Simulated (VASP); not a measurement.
Set up this calculation in VASP 6.6.1, as the native input.

| Property | Result |
| --- | --- |
| Task | G0W0 quasiparticle levels |
| Functional | LDA |
| Potentials or basis | VASP PAW LDA potentials, release 64 (B_GW, P_GW) |
| Cutoff | 500 eV |
| k mesh | 6 × 6 × 6 |
| Occupations | gaussian, width 0.01 eV |
| Spin | no spin polarisation |
| Dipole correction | no |
| GW scheme | G0W0 |
| GW iterations | 1 |
| Cutoff of the response function | 60 |
| Frequency points | 48 |
| Empty bands | 30 |
| Further INCAR settings | ALGO = EVGW0; EDIFF = 1e-08; NBANDS = 34 |

Crystal: BP.

```
B P
1.0
     0.00000    2.26832    2.26832
     2.26832    0.00000    2.26832
     2.26832    2.26832    0.00000
B P
1 1
Direct
  0.00000 0.00000 0.00000
  0.25000 0.25000 0.25000
```

These files were run (other wordings do the same):

POSCAR

```
BP
1.0
    0.0000000000      2.2683154746      2.2683154746
    2.2683154746      0.0000000000      2.2683154746
    2.2683154746      2.2683154746      0.0000000000
B P
1 1
Direct
    0.0000000000      0.0000000000      0.0000000000
    0.2500000000      0.2500000000      0.2500000000
```

INCAR.step1

```
SYSTEM = BP
ALGO = Normal
EDIFF = 1E-8
ENCUT = 500
GGA = CA
ISMEAR = 0
LASPH = .TRUE.
LCHARG = .FALSE.
LREAL = .FALSE.
LWAVE = .TRUE.
NELM = 100
PREC = Accurate
SIGMA = 0.01
```

INCAR.step2

```
SYSTEM = BP
ALGO = Exact
EDIFF = 1E-8
ENCUT = 500
GGA = CA
ISMEAR = 0
ISTART = 1
LASPH = .TRUE.
LCHARG = .FALSE.
LOPTICS = .TRUE.
LREAL = .FALSE.
LWAVE = .TRUE.
NBANDS = 34
NELM = 1
PREC = Accurate
SIGMA = 0.01
```

INCAR.step3

```
SYSTEM = BP
ALGO = EVGW0
EDIFF = 1E-8
ENCUT = 500
ENCUTGW = 60
GGA = CA
ISMEAR = 0
ISTART = 1
LASPH = .TRUE.
LCHARG = .FALSE.
LREAL = .FALSE.
LWAVE = .FALSE.
NBANDS = 34
NBANDSGW = 12
NELMGW = 1
NOMEGA = 48
PREC = Accurate
PRECFOCK = Fast
SIGMA = 0.01
```

KPOINTS

```
k-points
0
G
  6 6 6
  0 0 0
```

Potentials or basis: VASP PAW LDA potentials, release 64 (B_GW, P_GW).

Run with:

```console
$ cat potpaw_LDA.64/B_GW/POTCAR potpaw_LDA.64/P_GW/POTCAR > POTCAR
$ cp INCAR.step1 INCAR
$ mpirun -np 1 vasp_std > vasp.out
$ cp INCAR.step2 INCAR
$ mpirun -np 1 vasp_std > vasp.out
$ cp INCAR.step3 INCAR
$ mpirun -np 1 vasp_std > vasp.out
```

It gave:

The band gap on the k mesh, mean-field level is 1.29 eV, indirect (least direct gap 3.38 eV), the quasiparticle gap is 1.70 eV and the least direct quasiparticle gap is 4.13 eV.

Caveat: bands, screening cutoff and mesh are small and nothing is extrapolated, so the quasiparticle values aren't converged.

Run time: 3.3 min on 1 thread of AMD EPYC 7R13 Processor (Zen 3), on a shared host, peak memory 0.25 GiB.
